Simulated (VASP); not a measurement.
Set up this calculation in VASP 6.6.1, as the native input.

- Task: relaxation of cell and atoms
- Functional: PBEsol
- Potentials or basis: VASP PAW PBE potentials, release 64 (Co_sv, O)
- Cutoff: 700 eV
- k mesh: 11 × 11 × 11
- Occupations: fermi-dirac, width 0.05 eV
- Spin: collinear spin, ferromagnetic start
- Starting moments: [2.0, 0.0] μB
- Dipole correction: no
- Further INCAR settings: ALGO = Normal; EDIFF = 1e-07; IBRION = 2; EDIFFG = -0.01; NSW = 60; ISIF = 3

The structure of CoO lies in POSCAR:

```
CoO
1.0
    0.0000000000      2.1315000000      2.1315000000
    2.1315000000      0.0000000000      2.1315000000
    2.1315000000      2.1315000000      0.0000000000
Co O
1 1
Direct
    0.0000000000      0.0000000000      0.0000000000
    0.5000000000      0.5000000000      0.5000000000
```

The input as run:

INCAR

```
PREC = Accurate ; ENCUT = 700
EDIFF = 1E-7 ; ISMEAR = -1
SIGMA = 0.05 ; LREAL = F
LASPH = T ; NELM = 200
ALGO = Normal ; ISIF = 3
LWAVE = F ; LCHARG = F
ISPIN = 2 ; MAGMOM = 2 0
LORBIT = 11 ; LMAXMIX = 4
GGA = PS ; IBRION = 2
NSW = 60 ; EDIFFG = -0.01
GGA_COMPAT = F ; NELMIN = 4
```

KPOINTS

```
regular mesh
0
Gamma
  11 11 11
```

Potentials or basis: VASP PAW PBE potentials, release 64 (Co_sv, O).

Command:

```console
$ cat potpaw_PBE.64/Co_sv/POTCAR potpaw_PBE.64/O/POTCAR > POTCAR
$ mpirun -np 1 vasp_std > vasp.out
```

It gave:

```json
{
 "Relaxed volume": "9.04 Å³/atom",
 "Relaxed cell": "a = 2.946 Å, b = 2.946 Å, c = 2.946 Å, α = 60.00°, β = 60.00°, γ = 60.00°",
 "Space group after relaxing (to 0.1 Å)": "Fm-3m (No. 225)",
 "Energy gained by relaxing": "24.7 meV/atom",
 "Ionic steps": "4",
 "Pressure after relaxing": "0.0 GPa",
 "Net moment": "2.78 μB per cell",
 "Site moments": "Co +2.41; O +0.28 μB",
 "Valence electrons inside the program's atomic spheres": "Co 14.92; O 4.98"
}
```

Caveat: the PAW data sets were made with another functional, which shifts forces and pressure a little; a cell with one magnetic atom can't hold antiferromagnetic order, which such compounds often take.

Wall time 3.6 min on 1 thread of Intel(R) Xeon(R) Platinum 8259CL CPU @ 2.50GHz (Skylake/Cascade Lake), with other jobs on the host, peak memory 0.2 GiB.
